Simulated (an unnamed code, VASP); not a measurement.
## Two plane-wave programs on ZnIrC4N4

```
CELL_PARAMETERS angstrom
5.89839 0.00000 0.00000
0.00000 5.89839 0.00000
0.00000 0.00000 5.89839
ATOMIC_POSITIONS crystal
Zn 0.50000 0.50000 0.50000
Ir 0.00000 0.00000 0.00000
C 0.19305 0.19305 0.19305
C 0.19305 0.80695 0.80695
C 0.80695 0.19305 0.80695
C 0.80695 0.80695 0.19305
N 0.30787 0.30787 0.30787
N 0.30787 0.69213 0.69213
N 0.69213 0.30787 0.69213
N 0.69213 0.69213 0.30787
```

Alike in both runs: functional PBE; k mesh 6 × 6 × 6; occupations gaussian, width 0.02 eV; collinear spin.

The unnamed code relaxed the structure, and its values are those at the end. VASP's run is a single point on that final structure, the one shown.

|  | VASP | unnamed code |
| --- | --- | --- |
| version | VASP 6.6.1 | unnamed code |
| potentials or method | VASP PAW PBE potentials, release 64 (Zn, Ir, C, N) | scalar-relativistic, plane waves, PAW |
| plane-wave cutoff (eV) | 600 | 420 |
| valence electrons in the cell | 57 | 65 |

```csv
,VASP,unnamed code,unnamed code less VASP
gap on the k mesh at the Fermi level (eV),0.46,0.46,0.000
least direct gap on the mesh (eV),0.70,0.71,+0.003
pressure (GPa),0.5,0.0,-0.47
rms of the force components (eV/Å),0.131,0.006,-0.1251
net moment per atom (μB),0.30,0.30,0.000
size of the moment on the site where the two differ most (μB),1.48,0.82,-0.652
```

Site moments also hang on the region over which each program counts them. VASP's potentials hold 57 valence electrons a cell and the unnamed code's 65, so a difference there can come from the potentials and not from the codes.

Neither program's run includes spin-orbit coupling. Noted on VASP's run: the standard files for N, O and F lose accuracy on very short bonds.

Time and hardware:

- unnamed code: 38 s of wall time on 1 thread of an Intel Xeon 6975P-C (Granite Rapids), started by `dft run input.yaml --threads 1 --pin off --max-ram 2560MiB --backend cpu --events-out ev --progress --plain --runs-dir out`.

Each run was timed once on a shared host, so it is rough. The unnamed code's time covers its whole relaxation, of 2 steps. The unnamed code was a development build.
